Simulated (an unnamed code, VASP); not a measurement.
# One calculation of HfIn4SiO6, two programs

POSCAR

```
HfIn4SiO6
1.0
    5.2774300000      0.0000000000      0.0000000000
   -2.6387200000      4.5703900000      0.0000000000
    0.0000000000      0.0000000000     10.5590500000
Hf In Si O
1 4 1 6
Direct
    0.0000000000      0.0000000000      0.0000000000
    0.3333300000      0.6666700000      0.3044600000
    0.3333300000      0.6666700000      0.6955400000
    0.6666700000      0.3333300000      0.7891900000
    0.6666700000      0.3333300000      0.2108100000
    0.3333300000      0.6666700000      0.0000000000
    0.3063400000      0.3716200000      0.8997200000
    0.6283800000      0.6936600000      0.1002800000
    0.6283800000      0.9347100000      0.8997200000
    0.0652900000      0.3716200000      0.1002800000
    0.0652900000      0.6936600000      0.8997200000
    0.3063400000      0.9347100000      0.1002800000
```

Contents of INCAR.step1:

```
PREC = Accurate ; ENCUT = 520
EDIFF = 1E-5 ; ISMEAR = -1
SIGMA = 0.05 ; LREAL = F
LASPH = T ; NELM = 100
ALGO = Normal ; ISIF = 2
LWAVE = T ; LCHARG = F
NBANDS = 63 ; GGA = PE
KPAR = 2
```

The input INCAR.step2:

```
PREC = Accurate ; ENCUT = 520
EDIFF = 1E-6 ; ISMEAR = -1
SIGMA = 0.05 ; LREAL = F
LASPH = T ; NELM = 100
ALGO = Normal ; ISIF = 2
LWAVE = F ; LCHARG = F
METAGGA = R2SCAN ; LHFCALC = T
AEXX = 0.1 ; LMIXTAU = T
PRECFOCK = Fast ; NBANDS = 63
ISTART = 1 ; KPAR = 2
```

The input KPOINTS:

```
Automatic mesh
0
Gamma
  3 3 1
```

The input input.yaml:

```yaml
crystal:
  lattice:
    - [5.27743, 0.0, 0.0]
    - [-2.63872, 4.57039, 0.0]
    - [0.0, 0.0, 10.55905]
  atoms:
    - { symbol: Hf, position: [0.0, 0.0, 0.0] }
    - { symbol: In, position: [0.33333, 0.66667, 0.30446] }
    - { symbol: In, position: [0.33333, 0.66667, 0.69554] }
    - { symbol: In, position: [0.66667, 0.33333, 0.78919] }
    - { symbol: In, position: [0.66667, 0.33333, 0.21081] }
    - { symbol: Si, position: [0.33333, 0.66667, 0.0] }
    - { symbol: O, position: [0.30634, 0.37162, 0.89972] }
    - { symbol: O, position: [0.62838, 0.69366, 0.10028] }
    - { symbol: O, position: [0.62838, 0.93471, 0.89972] }
    - { symbol: O, position: [0.06529, 0.37162, 0.10028] }
    - { symbol: O, position: [0.06529, 0.69366, 0.89972] }
    - { symbol: O, position: [0.30634, 0.93471, 0.10028] }
hamiltonian:
  xc: r2scanh
  pseudopotentials: { kind: paw }
kpoints:
  mp_grid: { grid: [3, 3, 1] }
scf:
  occupations: { method: fermi_dirac, width: 0.05 }
output:
  forces: true
  stress: true
  eigenvalues: true
```

Alike in both runs: task single point; functional r2SCANh; k mesh 3 × 3 × 1; occupations fermi-dirac, width 0.05 eV; no spin polarisation.

|  | VASP | unnamed code |
| --- | --- | --- |
| version | VASP 6.6.1 | unnamed code |
| potentials or method | VASP PAW PBE potentials, release 64 (Hf_pv, In_d, Si, O) | unnamed-code PAW |
| plane-wave cutoff (eV) | 520 | 500 |
| valence electrons in the cell | 102 | 118 |

VASP gave:

| Quantity | Value |
| --- | --- |
| gap on the k mesh at the Fermi level (eV) | 0.34 |
| least direct gap on the mesh (eV) | 2.24 |
| pressure (GPa) | -4.0 |
| traceless stress, the component that is largest in VASP (GPa) | 0.74 |
| rms of the force components (eV/Å) | 0.161 |

Which values does the unnamed code return?

gap on the k mesh at the Fermi level (eV): 0.33; least direct gap on the mesh (eV): 2.23; pressure (GPa): -3.5; traceless stress, the component that is largest in VASP (GPa): 0.54; rms of the force components (eV/Å): 0.156.

VASP's potentials were made for PBE, not for r2SCANh. Atom by atom the forces differ by 0.085 eV/Å (rms over components). With one functional, cell and mesh, what is left measures potentials, basis and numerics. VASP's potentials hold 102 valence electrons a cell and the unnamed code's 118, so a difference there can come from the potentials and not from the codes.

The k mesh is coarse, so the values compare programs but aren't converged. Spin-orbit coupling is off throughout. Noted on the unnamed code's run: odd divisions of the mesh miss points on the zone boundary, where band edges often lie, so the gap on the mesh can be too wide.

Run times:

|  | VASP | unnamed code |
| --- | --- | --- |
| wall time | not given | 26 s |
| run on | 2 cores (one MPI rank each) | 8 threads |
| processor | AMD EPYC 7R13 (Zen 3) | Arm Neoverse V2 |
| launch command | `mpirun -np 2 vasp_std > vasp.out` | `dft run input.yaml --threads 8 --pin off --max-ram 20480MiB --backend cpu --events-out ev --progress --plain --runs-dir out` |

Each time is that of a single run on a host shared with other jobs, which can slow it. A time includes anything else that the run computed. The unnamed code was a development build. These times show the scale of the cost.
